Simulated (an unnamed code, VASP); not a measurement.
Ca in VASP and in the unnamed code

```
Ca
1.0
    -2.24000    2.24000    2.24000
     2.24000   -2.24000    2.24000
     2.24000    2.24000   -2.24000
Ca
1
Direct
  0.00000 0.00000 0.00000
```

Alike in both runs: task single point; functional r2SCAN; k mesh 6 × 6 × 6; occupations gaussian, width 0.1 eV; no spin polarisation.

|  | VASP | unnamed code |
| --- | --- | --- |
| version | VASP 6.6.1 | unnamed code |
| potentials or method | VASP PAW PBE potentials, release 64 (Ca_sv) | scalar-relativistic, plane waves, PAW |
| plane-wave cutoff (eV) | 520 | 500 |
| valence electrons in the cell | 10 | 10 |

```tsv
	VASP	unnamed code	unnamed code less VASP
gap on the k mesh at the Fermi level (eV)	none	none	-
pressure (GPa)	-0.5	-0.6	-0.04
```

VASP's potentials were made for PBE, not for r2SCAN. A gap of «none» marks a metal or a gap that the smearing closes. With one functional, cell and mesh, what is left measures potentials, basis and numerics.

Time and hardware:

|  | VASP | unnamed code |
| --- | --- | --- |
| wall time | not given | 1.7 s |
| run on | 1 core | 1 thread |
| processor | virtual AMD Turin | not recorded |
| launch command | `mpirun -np 1 vasp_std > vasp.out` | `dft run input.yaml --threads 1 --pin off --max-ram 2560MiB --backend cpu --events-out ev --progress --plain --runs-dir out` |

Each run was timed once on a shared host, so it is rough. A run may also have computed things that aren't shown. The unnamed code was a development build.
